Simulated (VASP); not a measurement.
# Al in VASP: single point with PBEsol

Aim: the single point of Al with PBEsol.

All numbers are computed with VASP 6.6.1; they aren't measurements. Logs are shortened: lines on timing, memory, paths and dates and some standing lists are left out, and cuts for length are marked.

## (1) The cell of the first run

The cell holds a slab with vacuum, 5 atoms: a = 2.840 Å, b = 2.840 Å, c = 25.274 Å, α = 90.00°, β = 90.00°, γ = 120.00°.

## (2) Single point, PBEsol

The input, POSCAR:

```
Al
1.0
    2.8395982910      0.0000000000      0.0000000000
   -1.4197991455      2.4591642566      0.0000000000
    0.0000000000      0.0000000000     25.2741000000
Al
5
Direct
    0.8333333330      0.1666666670      0.3165297840
    0.1666666670      0.8333333330      0.4082648917
    0.5000000000      0.5000000000      0.5000000000
    0.8333333330      0.1666666670      0.5917351083
    0.1666666670      0.8333333330      0.6834702160
```

The input, INCAR.step1:

```
PREC = Accurate
ENCUT = 520
EDIFF = 1E-6
ISMEAR = -1
SIGMA = 0.1
LREAL = False
LASPH = True
NELM = 80
ALGO = Normal
ISIF = 2
LWAVE = False
LCHARG = True
LDIPOL = True
IDIPOL = 3
DIPOL = 0.5 0.5 0.500
GGA = PS
NBANDS = 16
```

The input, KPOINTS.step1:

```
Automatic mesh
0
Gamma
  15 15 1
```

The input, INCAR.step2:

```
PREC = Accurate
ENCUT = 520
EDIFF = 1E-6
ISMEAR = -5
SIGMA = 0.1
LREAL = False
LASPH = True
NELM = 80
ALGO = Normal
ISIF = 2
LWAVE = False
LCHARG = False
LDIPOL = True
IDIPOL = 3
DIPOL = 0.5 0.5 0.500
GGA = PS
LORBIT = 11
NEDOS = 1001
ICHARG = 11
```

The input, KPOINTS.step2:

```
Automatic mesh
0
Gamma
  23 23 1
```

Potentials or basis: VASP PAW PBE potentials, release 64 (Al).

Command:

```
$ cat potpaw_PBE.64/Al/POTCAR > POTCAR
$ cp INCAR.step1 INCAR
$ cp KPOINTS.step1 KPOINTS
$ mpirun -np 1 vasp_std > vasp.out
$ cp INCAR.step2 INCAR
$ cp KPOINTS.step2 KPOINTS
$ mpirun -np 1 vasp_std > vasp.out
```

OUTCAR:

```text
PREC = Accurate
   ENCUT = 520
   EDIFF = 1E-6
   ISMEAR = -5
   LREAL = False
   LASPH = True
   NELM = 80
   ISIF = 2
   GGA = PS
   LORBIT = 11
   ICHARG = 11

 ion  position               nearest neighbor table
   1  0.833  0.167  0.317-   2 2.84   2 2.84   2 2.84
   2  0.167  0.833  0.408-   1 2.84   1 2.84   1 2.84   3 2.84   3 2.84   3 2.84
   3  0.500  0.500  0.500-   2 2.84   4 2.84   2 2.84   4 2.84   2 2.84   4 2.84
   4  0.833  0.167  0.592-   5 2.84   5 2.84   5 2.84   3 2.84   3 2.84   3 2.84
   5  0.167  0.833  0.683-   4 2.84   4 2.84   4 2.84

  LATTYP: Found a hexagonal cell.
 ALAT       =     2.8395982910
 C/A-ratio  =     8.9005899462

  Lattice vectors:

 A1 = (   2.8395982910,   0.0000000000,   0.0000000000)
 A2 = (  -1.4197991455,   2.4591642566,   0.0000000000)
 A3 = (   0.0000000000,   0.0000000000,  25.2741000000)

Analysis of symmetry for initial positions (statically):
=====================================================================
 Subroutine PRICEL returns:
 Original cell was already a primitive cell.

 Routine SETGRP: Setting up the symmetry group for a
 hexagonal supercell.

 Subroutine GETGRP returns: Found 12 space group operations
 (whereof  4 operations were pure point group operations)
 out of a pool of 24 trial point group operations.

The static configuration has the point symmetry C_2h.
 The point group associated with its full space group is D_3d.

Analysis of symmetry for dynamics (positions and initial velocities):
=====================================================================
 Subroutine PRICEL returns:
 Original cell was already a primitive cell.

 Routine SETGRP: Setting up the symmetry group for a
 hexagonal supercell.

 Subroutine GETGRP returns: Found 12 space group operations
 (whereof  4 operations were pure point group operations)
 out of a pool of 24 trial point group operations.

The dynamic configuration has the point symmetry C_2h.
 The point group associated with its full space group is D_3d.

 Subroutine INISYM returns: Found 12 space group operations
 (whereof  4 operations are pure point group operations),
 and found     1 'primitive' translations

----------------------------------------------------------------------------------------

                                     Primitive cell

  volume of cell :     176.4900

  direct lattice vectors                    reciprocal lattice vectors
     2.839598291  0.000000000  0.000000000     0.352162488  0.203321107  0.000000000
[... 122 lines left out ...]
   IVDW    =     0    specifies the selected vdW correction
   LEPSILON=     F    determine dielectric tensor
   LRPA    =     F    only Hartree local field effects (RPA)
 non-spin polarized calculation
 Fermi weights with tetrahedron method with Bloechl corrections
  energy-cutoff  :      520.00
  volume of cell :      176.49
 maximum number of plane-waves:      4791
 NGX is ok and might be reduce to    24

 number of electron      15.0000000 magnetization

 dipolmoment           0.000000      0.000000     -0.000000 electrons x Angstroem

 Free energy of the ion-electron system (eV)
  ---------------------------------------------------
  ext. energy  EPLUGINS =         0.00000000
  ---------------------------------------------------
  free energy    TOTEN  =       -19.60669038 eV

  energy without entropy =      -19.60669038  energy(sigma->0) =      -19.60669038

 E-fermi :   1.5458     XC(G=0):  -5.4686

 val. band max:        1.5272169127   @ k =   0.1739   0.0870   0.0000
 cond. band min:       1.4667325713   @ k =   0.3913   0.0000   0.0000
 fundamental gap:     -0.0604843414
 Fermi energy:         1.5458494393

 k-point     1 :       0.0000    0.0000    0.0000
  band No.  band energies     occupation
      1      -9.4866      2.00000
      2      -8.7793      2.00000
      3      -7.6380      2.00000
      4      -6.0874      2.00000
      5      -4.1377      2.00000
      6      -2.1099      2.00000
      7       0.3480      2.00000
      8       2.7417      0.00000
      9       4.6258      0.00000
     10       5.6458      0.00000
     11       5.8617      0.00000
[... 309 lines left out ...]
 k-point    24 :       0.0870    0.0870    0.0000
  band No.  band energies     occupation
      1      -8.9333      2.00000
      2      -8.2284      2.00000
      3      -7.0906      2.00000
      4      -5.5442      2.00000
      5      -3.5954      2.00000
      6      -1.5913      2.00000
      7       0.8622      2.00000
      8       3.2421      0.00000
      9       5.1332      0.00000
     10       6.1745      0.00000
     11       6.3932      0.00000

 [... further k-points ...]

------------------------ aborting loop because EDIFF is reached ----------------------------------------

 vacuum level on the upper side and lower side of the slab       (xc-potential included)        -0.082        -0.082

  FORCE on cell =-STRESS in cart. coord.  units (eV):
  Direction    XX          YY          ZZ          XY          YZ          ZX
  --------------------------------------------------------------------------------------
  -------------------------------------------------------------------------------------
  Total       -1.3442402     -1.3442402      0.6070371      0.0000000      0.0000000     -0.0000000
  in kB      -12.2030199    -12.2030199      5.5106859      0.0000000      0.0000000     -0.0000000
  external PRESSURE =      -6.2984513 kB  Pullay stress =       0.0000000 kB

 VOLUME and BASIS-vectors are now :
 -----------------------------------------------------------------------------
  energy-cutoff  :      520.00
  volume of cell :      176.49
      direct lattice vectors                 reciprocal lattice vectors
     2.839598291  0.000000000  0.000000000     0.352162488  0.203321107  0.000000000
    -1.419799146  2.459164257  0.000000000     0.000000000  0.406642215  0.000000000
     0.000000000  0.000000000 25.274100000     0.000000000  0.000000000  0.039566196

 POSITION                                       TOTAL-FORCE (eV/Angst)
 -----------------------------------------------------------------------------------
      2.12970      0.40986      8.00001        -0.000000     -0.000000     -0.096405
     -0.70990      2.04930     10.31853         0.000000     -0.000000      0.089643
      0.70990      1.22958     12.63705        -0.000000      0.000000      0.000000
      2.12970      0.40986     14.95557        -0.000000      0.000000     -0.089643
     -0.70990      2.04930     17.27409         0.000000      0.000000      0.096405
 -----------------------------------------------------------------------------------
    total drift:                                0.000000      0.000000     -0.000000

  FREE ENERGIE OF THE ION-ELECTRON SYSTEM (eV)
  ---------------------------------------------------
  free  energy   TOTEN  =       -19.6066903782 eV

  energy  without entropy=      -19.6066903782  energy(sigma->0) =      -19.60669038

 vacuum level on the upper side and lower side of the slab         5.623         5.623

 total charge

# of ion       s       p       d       tot
------------------------------------------
    1        0.450   0.314   0.000   0.764
    2        0.432   0.345   0.000   0.777
    3        0.432   0.346   0.000   0.779
    4        0.432   0.345   0.000   0.777
    5        0.450   0.314   0.000   0.764
--------------------------------------------------
tot          2.197   1.665   0.000   3.861
```

OSZICAR.step1:

```text
N       E                     dE             d eps       ncg     rms          rms(c)
DAV:   1     0.291025250118E+02    0.29103E+02   -0.45499E+03   864   0.650E+02
DAV:   2    -0.185581814065E+02   -0.47661E+02   -0.42461E+02  1200   0.107E+02
DAV:   3    -0.202940978831E+02   -0.17359E+01   -0.17107E+01  1184   0.215E+01
[... 14 lines left out ...]
DAV:  18    -0.196494789798E+02   -0.19436E-04   -0.36402E-07   968   0.255E-03    0.308E-03
DAV:  19    -0.196495302293E+02   -0.51250E-04   -0.47843E-06   816   0.471E-03    0.107E-03
DAV:  20    -0.196495370171E+02   -0.67877E-05   -0.34802E-07   880   0.147E-03    0.864E-04
DAV:  21    -0.196495392458E+02   -0.22287E-05   -0.11394E-07   760   0.778E-04    0.271E-04
DAV:  22    -0.196495397558E+02   -0.51004E-06   -0.20030E-08   744   0.349E-04
   1 F= -.19649540E+02 E0= -.19615197E+02  d E =-.686862E-01
```

Wall time 4.1 min (1 thread of AMD EPYC 7R43 (Zen 3), shared host); peak memory 0.29 GiB.

What came out:

```
Valence electrons inside the program's atomic spheres : Al 0.76, 0.78 (each value once)
```

Caveat: the PAW data sets were made with another functional, which shifts forces and pressure a little.
